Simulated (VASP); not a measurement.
Set up this calculation in VASP 6.6.1, as the native input.

| Property | Result |
| --- | --- |
| Task | density of states |
| Functional | PBE |
| Potentials or basis | VASP PAW PBE potentials, release 64 (Ba_sv, Co, S) |
| Cutoff | 520 eV |
| k mesh | 8 × 8 × 8 |
| Occupations | fermi-dirac, width 0.1 eV |
| Spin | no spin polarisation |
| Dipole correction | no |
| k mesh for the DOS | 12 × 12 × 12 |
| Occupations for the DOS | tetrahedron |
| Further INCAR settings | ALGO = Normal; EDIFF = 1e-06 |

BaCoS3:

```
Ba Co S
1.0
     4.55445    0.00000    0.00000
     0.01272    4.55442    0.00000
     0.01272    0.01268    4.55441
Ba Co S
1 1 3
Direct
  0.00000 0.00000 0.00000
  0.48800 0.48800 0.48800
  0.51160 0.51160 0.01950
  0.01950 0.51160 0.51160
  0.51160 0.01950 0.51160
```

The input as run:

POSCAR

```
BaCoS3
1.0
    4.5544468400      0.0000000000      0.0000000000
    0.0127181700      4.5544238100      0.0000000000
    0.0127181700      0.0126841400      4.5544128000
Ba Co S
1 1 3
Direct
    0.0000000000      0.0000000000      0.0000000000
    0.4880000000      0.4880000000      0.4880000000
    0.5116000000      0.5116000000      0.0195000000
    0.0195000000      0.5116000000      0.5116000000
    0.5116000000      0.0195000000      0.5116000000
```

INCAR.step1

```
SYSTEM = BaCoS3
ALGO     = Normal         ! electronic algorithm
EDIFF    = 1E-6           ! SCF threshold, eV
ENCUT    = 520            ! plane-wave cutoff, eV
GGA      = PE             ! functional
ISIF     = 2              ! what is computed and relaxed
ISMEAR   = -1             ! smearing method
LASPH    = .True.         ! aspherical terms in the spheres
LCHARG   = .True.         ! write CHGCAR
LMAXMIX  = 4              ! l up to which the mixer works
LREAL    = .False.        ! projectors in reciprocal space
LWAVE    = .False.        ! write WAVECAR
NBANDS   = 26             ! bands
NELM     = 100            ! most SCF steps
PREC     = Accurate       ! precision mode
SIGMA    = 0.1            ! smearing width, eV
```

KPOINTS.step1

```
k-points
0
Gamma
  8 8 8
  0 0 0
```

INCAR.step2

```
SYSTEM = BaCoS3
ALGO     = Normal         ! electronic algorithm
EDIFF    = 1E-6           ! SCF threshold, eV
ENCUT    = 520            ! plane-wave cutoff, eV
GGA      = PE             ! functional
ICHARG   = 11             ! starting density
ISIF     = 2              ! what is computed and relaxed
ISMEAR   = -5             ! smearing method
LASPH    = .True.         ! aspherical terms in the spheres
LCHARG   = .False.        ! write CHGCAR
LMAXMIX  = 4              ! l up to which the mixer works
LORBIT   = 10             ! projections on sites
LREAL    = .False.        ! projectors in reciprocal space
LWAVE    = .False.        ! write WAVECAR
NEDOS    = 2001           ! points of the DOS
NELM     = 100            ! most SCF steps
PREC     = Accurate       ! precision mode
SIGMA    = 0.1            ! smearing width, eV
```

KPOINTS.step2

```
k-points
0
Gamma
  12 12 12
  0 0 0
```

Potentials or basis: VASP PAW PBE potentials, release 64 (Ba_sv, Co, S).

Launch:

```console
$ cat potpaw_PBE.64/Ba_sv/POTCAR potpaw_PBE.64/Co/POTCAR potpaw_PBE.64/S/POTCAR > POTCAR
$ cp INCAR.step1 INCAR
$ cp KPOINTS.step1 KPOINTS
$ mpirun -np 1 vasp_std > vasp.out
$ cp INCAR.step2 INCAR
$ cp KPOINTS.step2 KPOINTS
$ mpirun -np 1 vasp_std > vasp.out
```

It gave:

* Valence electrons inside the program's atomic spheres: Ba 7.96; Co 8.43; S 3.69

Caveat: spin-orbit coupling is left out, which moves the levels of the heavy elements; the run has no spin polarisation.

Run time: 7.3 min on 1 thread of AMD EPYC 7R43 64-Core Processor (Zen 3) (shared host), peak memory 0.48 GiB.
